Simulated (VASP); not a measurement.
Ni: single point with r2SCAN

The system is Ni.

```
CELL_PARAMETERS angstrom
0.00000 1.73306 1.73306
1.73306 0.00000 1.73306
1.73306 1.73306 0.00000
ATOMIC_POSITIONS crystal
Ni 0.00000 0.00000 0.00000
```

* Program: VASP 6.6.1
* Task: single point
* Functional: r2SCAN
* Potentials or basis: VASP PAW PBE potentials, release 64 (Ni)
* Cutoff: 520 eV
* k mesh: 7 × 7 × 7
* Occupations: fermi-dirac, width 0.1 eV
* Spin: no spin polarisation
* Dipole correction: no
* Further INCAR settings: ALGO = Normal; EDIFF = 1e-07; NBANDS = 11

```json
{
 "Pressure": "0.4 GPa",
 "Band gap on the k mesh": "zero (band 5 reaches 9.73 eV, above the bottom of band 6 at 8.70 eV)"
}
```

Levels at points of the mesh, in eV from the Fermi level:
```tsv
k point	band 2	band 3	band 4	band 5	band 6	band 7	band 8	band 9
(0.00, 0.00, 0.00)	-2.04	-2.04	-2.04	-0.92	-0.92	25.09	29.77	29.77
```

It took 7.9 s on 1 thread of Intel(R) Xeon(R) 6975P-C (Granite Rapids), with other jobs on the host, peak memory 0.11 GiB.

Caveat: the k points lie up to 0.45 Å⁻¹ apart; the PAW data sets were made with another functional, which shifts forces and pressure a little; the run has no spin polarisation. Spin polarisation is off, so any magnetic state and its effect on volume and gap are missing.
